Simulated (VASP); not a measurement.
# La (P6_3/mmc) in VASP: notebook, part 2 of 4

VASP 6.6.1.

## (3) Single point, LDA (19.61 Å³/atom)

Contents of INCAR:

```
PREC = Accurate
ENCUT = 520
EDIFF = 1E-7
ISMEAR = -1
SIGMA = 0.08
LREAL = False
LASPH = True
NELM = 100
ALGO = Normal
ISIF = 2
LWAVE = False
LCHARG = True
LELF = True
LVHAR = True
NBANDS = 18
```

Contents of KPOINTS:

```
regular mesh
0
Gamma
  12 12 7
```

Contents of POSCAR:

```
La
1.0
    2.9775938240      0.0000000000      0.0000000000
   -1.4887969120      2.5786718938      0.0000000000
    0.0000000000      0.0000000000      5.1077790476
La
2
Direct
    0.3333333333      0.6666666667      0.2500000000
    0.6666666667      0.3333333333      0.7500000000
```

Potentials or basis: VASP PAW LDA potentials, release 64 (La).

Run with:

```
cat potpaw_LDA.64/La/POTCAR > POTCAR
mpirun -np 1 vasp_std > vasp.out
```

OUTCAR:

```text
PREC = Accurate
   ENCUT = 520
   EDIFF = 1E-7
   ISMEAR = -1
   LREAL = False
   LASPH = True
   NELM = 100
   ISIF = 2

 ion  position               nearest neighbor table
   1  0.333  0.667  0.250-   2 3.08   2 3.08   2 3.08   2 3.08   2 3.08   2 3.08
   2  0.667  0.333  0.750-   1 3.08   1 3.08   1 3.08   1 3.08   1 3.08   1 3.08

  LATTYP: Found a hexagonal cell.
 ALAT       =     2.9775938240
 C/A-ratio  =     1.7154049039

  Lattice vectors:

 A1 = (   2.9775938240,   0.0000000000,   0.0000000000)
 A2 = (  -1.4887969120,   2.5786718938,   0.0000000000)
 A3 = (   0.0000000000,   0.0000000000,   5.1077790476)

Analysis of symmetry for initial positions (statically):
=====================================================================
 Subroutine PRICEL returns:
 Original cell was already a primitive cell.

 Routine SETGRP: Setting up the symmetry group for a
 hexagonal supercell.

 Subroutine GETGRP returns: Found 24 space group operations
 (whereof 12 operations were pure point group operations)
 out of a pool of 24 trial point group operations.

The static configuration has the point symmetry D_3d.
 The point group associated with its full space group is D_6h.

Analysis of symmetry for dynamics (positions and initial velocities):
=====================================================================
 Subroutine PRICEL returns:
 Original cell was already a primitive cell.

 Routine SETGRP: Setting up the symmetry group for a
 hexagonal supercell.

 Subroutine GETGRP returns: Found 24 space group operations
 (whereof 12 operations were pure point group operations)
 out of a pool of 24 trial point group operations.

The dynamic configuration has the point symmetry D_3d.
 The point group associated with its full space group is D_6h.

 Subroutine INISYM returns: Found 24 space group operations
 (whereof 12 operations are pure point group operations),
 and found     1 'primitive' translations

----------------------------------------------------------------------------------------

                                     Primitive cell

  volume of cell :      39.2187

  direct lattice vectors                    reciprocal lattice vectors
     2.977593824  0.000000000  0.000000000     0.335841642  0.193898263  0.000000000
    -1.488796912  2.578671894  0.000000000     0.000000000  0.387796525  0.000000000
     0.000000000  0.000000000  5.107779048     0.000000000  0.000000000  0.195779808

  length of vectors
     2.977593824  2.977593824  5.107779048     0.387796525  0.387796525  0.195779808

  position of ions in fractional coordinates (direct lattice)
     0.333333333  0.666666667  0.250000000
     0.666666667  0.333333333  0.750000000

  ion indices of the primitive-cell ions
   primitive index   ion index
                 1           1
                 2           2

----------------------------------------------------------------------------------------

 KPOINTS: regular mesh

Automatic generation of k-mesh.
 Grid dimensions read from file:
 generate k-points for:   12   12    7

 Generating k-lattice:

  Cartesian coordinates                     Fractional coordinates (reciprocal lattice)
     0.027986804  0.016158189  0.000000000     0.083333333  0.000000000  0.000000000
     0.000000000  0.032316377  0.000000000     0.000000000  0.083333333  0.000000000
     0.000000000  0.000000000  0.027968544     0.000000000  0.000000000  0.142857143

  Length of vectors
     0.032316377  0.032316377  0.027968544

  Shift w.r.t. Gamma in fractional coordinates (k-lattice)
     0.000000000  0.000000000  0.000000000

 Subroutine IBZKPT returns following result:
 ===========================================

 Found     76 irreducible k-points:

 Following reciprocal coordinates:
            Coordinates               Weight
  0.000000  0.000000  0.000000      1.000000
  0.083333 -0.000000  0.000000      6.000000
  0.166667  0.000000  0.000000      6.000000
  0.250000  0.000000  0.000000      6.000000
  0.333333 -0.000000  0.000000      6.000000
  0.416667  0.000000  0.000000      6.000000
[... 16 lines left out ...]
  0.250000  0.000000  0.142857     12.000000
  0.333333 -0.000000  0.142857     12.000000
 [... further k-points ...]
   k-points           NKPTS =     76   k-points in BZ     NKDIM =     76   number of bands    NBANDS=     18
   number of dos      NEDOS =    301   number of ions     NIONS =      2
   total plane-waves  NPLWV =  23040
   dimension x,y,z NGX =    24 NGY =   24 NGZ =   40
   dimension x,y,z NGXF=    48 NGYF=   48 NGZF=   80
   ions per type =               2
   NGX,Y,Z   is equivalent  to a cutoff of  13.40, 13.40, 13.02 a.u.
   NGXF,Y,Z  is equivalent  to a cutoff of  26.80, 26.80, 26.04 a.u.
 SYSTEM =  unknown system
   PREC   = accura    normal or accurate (medium, high low for compatibility)
   ISTART =      0    job   : 0-new  1-cont  2-samecut
   ICHARG =      2    charge: 1-file 2-atom 10-const
   ISPIN  =      1    spin polarized calculation?
   LNONCOLLINEAR =      F non collinear calculations
   LSORBIT =      F    spin-orbit coupling
   LASPH  =      T    aspherical Exc in radial PAW
   ENCUT  =  520.0 eV  38.22 Ry    6.18 a.u.   5.54  5.54  9.50*2*pi/ulx,y,z
   NELM   =    100;   NELMIN=  2; NELMDL= -5     # of ELM steps
   EDIFF  = 0.1E-06   stopping-criterion for ELM
   LREAL  =      F    real-space projection
   EDIFFG = 0.1E-05   stopping-criterion for IOM
   NSW    =      0    number of steps for IOM
   IBRION =     -1    ionic relax: 0-MD 1-quasi-New 2-CG
   NFREE  =      0    steps in history (QN), initial steepest desc. (CG)
   ISIF   =      2    stress and relaxation
   ISYM   =      2    0-nonsym 1-usesym 2-fastsym
   POTIM  = 0.5000    time-step for ionic-motion
   TEBEG  =    0.0;   TEEND  =   0.0 temperature during run
   PSTRESS=    0.0 pullay stress
   NELECT =      22.0000    total number of electrons
   NUPDOWN=      -1.0000    fix difference up-down
   EMIN   =  10.00;   EMAX   =-10.00  energy-range for DOS
   EFERMI =   0.00;   METHOD = LEGACY
   ISMEAR =    -1;   SIGMA  =   0.08  broadening in eV -4-tet -1-fermi 0-gaus
   EFERMI_NEDOS =   21; number of points for ismear=-14 and -15
   IALGO  =     38    algorithm
   IMIX   =      4    mixing-type and parameters
     AMIX     =   0.40;   BMIX     =  1.00
     AMIX_MAG =   1.60;   BMIX_MAG =  1.00
  volume/ion in A,a.u.               =      19.61       132.33
  Fermi-wavevector in a.u.,A,eV,Ry     =   1.350158  2.551428 24.802413  1.822926
  Thomas-Fermi vector in A             =   2.477685
   LORBIT       =      0    0 simple, 1 ext, 2 COOP (PROOUT), +10 PAW based schemes
   GGA     = CA    functional components
   LHFCALC =     F    Hartree Fock is set to
   AEXX    =    0.0000 exact exchange contribution
   IVDW    =     0    specifies the selected vdW correction
   LEPSILON=     F    determine dielectric tensor
   LRPA    =     F    only Hartree local field effects (RPA)
 non-spin polarized calculation
  energy-cutoff  :      520.00
  volume of cell :       39.22
 maximum number of plane-waves:      1080
 NGX is ok and might be reduce to    24
   NGX = 11   NGY = 11   NGZ = 19

 number of electron      21.9999999 magnetization

 Free energy of the ion-electron system (eV)
  ---------------------------------------------------
  ext. energy  EPLUGINS =         0.00000000
  ---------------------------------------------------
  free energy    TOTEN  =        -9.34658976 eV

  energy without entropy =       -9.30561671  energy(sigma->0) =       -9.32610324

 E-fermi :  15.9508     XC(G=0): -12.6531

 val. band max:       15.9365670919   @ k =   0.1667   0.0000   0.1429
 cond. band min:      15.9552702074   @ k =   0.3333   0.0833   0.1429
 fundamental gap:      0.0187031155
 Fermi energy:        15.9507872352

 k-point     1 :       0.0000    0.0000    0.0000
  band No.  band energies     occupation
      1     -17.6571      2.00000
      2     -16.1676      2.00000
      3      -3.6537      2.00000
      4       2.3727      2.00000
      5       2.3727      2.00000
      6       2.5567      2.00000
[... 10 lines left out ...]
     17      18.3899      0.00000
     18      18.4102      0.00000
[... 463 lines left out ...]
 k-point    24 :       0.3333   -0.0000    0.1429
  band No.  band energies     occupation
      1     -16.3958      2.00000
      2     -15.4980      2.00000
      3      -2.5285      2.00000
      4      -1.6053      2.00000
      5      -1.3309      2.00000
      6       1.0332      2.00000
[... 10 lines left out ...]
     17      18.7022      0.00000
     18      18.9513      0.00000

 [... further k-points ...]

------------------------ aborting loop because EDIFF is reached ----------------------------------------

  FORCE on cell =-STRESS in cart. coord.  units (eV):
  Direction    XX          YY          ZZ          XY          YZ          ZX
  --------------------------------------------------------------------------------------
  -------------------------------------------------------------------------------------
  Total        8.5673187      8.5673187      8.5386900      0.0000000      0.0000000      0.0000000
  in kB      349.9950152    349.9950152    348.8254665      0.0000000      0.0000000      0.0000000
  external PRESSURE =     349.6051656 kB  Pullay stress =       0.0000000 kB

 VOLUME and BASIS-vectors are now :
 -----------------------------------------------------------------------------
  energy-cutoff  :      520.00
  volume of cell :       39.22
      direct lattice vectors                 reciprocal lattice vectors
     2.977593824  0.000000000  0.000000000     0.335841642  0.193898263  0.000000000
    -1.488796912  2.578671894  0.000000000     0.000000000  0.387796525  0.000000000
     0.000000000  0.000000000  5.107779048     0.000000000  0.000000000  0.195779808

 POSITION                                       TOTAL-FORCE (eV/Angst)
 -----------------------------------------------------------------------------------
     -0.00000      1.71911      1.27694         0.000000     -0.000000      0.000000
      1.48880      0.85956      3.83083        -0.000000      0.000000      0.000000
 -----------------------------------------------------------------------------------
    total drift:                               -0.000000      0.000000     -0.000000

  FREE ENERGIE OF THE ION-ELECTRON SYSTEM (eV)
  ---------------------------------------------------
  free  energy   TOTEN  =        -9.3465897587 eV

  energy  without entropy=       -9.3056167118  energy(sigma->0) =       -9.32610324
```

Wall time 54 s (1 thread of Intel Xeon Platinum 8488C (Sapphire Rapids), shared host); peak memory 0.19 GiB.

What came out:

```yaml
Free_energy: -9.3466 eV
Pressure: 35.0 GPa
Band_gap_on_the_k_mesh: zero (bands 11 and 12 overlap by 3.10 eV)
```

Stress tensor (GPa, compression positive):
```
35.00  0.00  0.00
 0.00 35.00  0.00
 0.00  0.00 34.88
```

Caveat: the cell stands under pressure; spin-orbit coupling is left out, which moves the levels of the heavy elements.

[end of part 2 of 4]
